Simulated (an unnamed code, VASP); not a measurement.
Two plane-wave programs on TiS2

POSCAR

```
TiS2
1.0
    3.3373325340      0.0000000000      0.0000000000
   -1.6686662670      2.8902147553      0.0000000000
    0.0000000000      0.0000000000     18.8517807636
S Ti
2 1
Direct
    0.3333333333      0.6666666667      0.4243630934
    0.6666666667      0.3333333333      0.5756369066
    0.0000000000      0.0000000000      0.5000000000
```

File INCAR.step1:

```
SYSTEM = TiS2
PREC     = Accurate       ! precision mode
ENCUT    = 400            ! plane-wave cutoff, eV
EDIFF    = 1E-5           ! SCF threshold, eV
ISMEAR   = 0              ! smearing method
SIGMA    = 0.08           ! smearing width, eV
LREAL    = .False.        ! projectors in reciprocal space
LASPH    = .True.         ! aspherical terms in the spheres
NELM     = 120            ! most SCF steps
ALGO     = Normal         ! electronic algorithm
ISIF     = 2              ! what is computed and relaxed
LWAVE    = .True.         ! write WAVECAR
LCHARG   = .False.        ! write CHGCAR
LDIPOL   = .True.       
IDIPOL   = 3            
DIPOL    = 0.5 0.5 0.500
GGA      = PE             ! functional
NBANDS   = 19             ! bands
GGA_COMPAT= .False.      
NELMDL   = -8
```

File INCAR.step2:

```
SYSTEM = TiS2
PREC     = Accurate       ! precision mode
ENCUT    = 400            ! plane-wave cutoff, eV
EDIFF    = 1E-6           ! SCF threshold, eV
ISMEAR   = 0              ! smearing method
SIGMA    = 0.08           ! smearing width, eV
LREAL    = .False.        ! projectors in reciprocal space
LASPH    = .True.         ! aspherical terms in the spheres
NELM     = 120            ! most SCF steps
ALGO     = Normal         ! electronic algorithm
ISIF     = 2              ! what is computed and relaxed
LWAVE    = .False.        ! write WAVECAR
LCHARG   = .False.        ! write CHGCAR
LDIPOL   = .True.       
IDIPOL   = 3            
DIPOL    = 0.5 0.5 0.500
GGA      = PE             ! functional
LHFCALC  = .True.         ! exact exchange
HFSCREEN = 0.2079         ! screening, 1/A
PRECFOCK = Normal       
ISTART   = 1            
NBANDS   = 19             ! bands
GGA_COMPAT= .False.
```

Contents of KPOINTS:

```
regular mesh
0
Gamma
  6 6 1
  0 0 0
```

Input for the unnamed code:

```yaml
crystal:
  lattice:
    - [3.337332534, 0.0, 0.0]
    - [-1.668666267, 2.8902147553, 0.0]
    - [0.0, 0.0, 18.8517807636]
  atoms:
    - { symbol: S, position: [0.3333333333, 0.6666666667, 0.4243630934] }
    - { symbol: Ti, position: [0.0, 0.0, 0.5] }
    - { symbol: S, position: [0.6666666667, 0.3333333333, 0.5756369066] }
basis:
  ecutwfc: 420
kpoints:
  mp_grid: { grid: [6, 6, 1] }
hamiltonian:
  xc: hse06
  pseudopotentials: { kind: paw, paw: { folder: soft_1 } }
scf:
  occupations: { method: gaussian, width: 0.08 }
  n_extra_bands: 7
  max_iter: 160
output:
  eigenvalues: true
efield:
  axis: 3
  dipole_correction: true
```

Alike in both runs: task single point; functional HSE06; k mesh 6 × 6 × 1; occupations gaussian, width 0.08 eV; no spin polarisation.

```csv
,VASP,unnamed code
version,VASP 6.6.1,unnamed code
potentials or method,"VASP PAW PBE potentials, release 64 (S, Ti_sv)","scalar-relativistic, plane waves, PAW"
plane-wave cutoff (eV),400,420
valence electrons in the cell,24,24
```

```csv
,VASP,unnamed code,unnamed code less VASP
gap on the k mesh at the Fermi level (eV),0.48,0.49,+0.012
least direct gap on the mesh (eV),1.05,1.05,+0.006
```

Time and hardware:

- unnamed code: 13 s of wall time on 4 threads of an Arm Neoverse V2, started by `dft run input.yaml --threads 4 --pin off --max-ram 10240MiB --backend cpu --events-out ev --progress --plain --runs-dir out`.

Each run was timed once on a host shared with other jobs, which can slow it. A time includes anything else that the run computed. The unnamed code was a development build. These times show the scale of the cost.
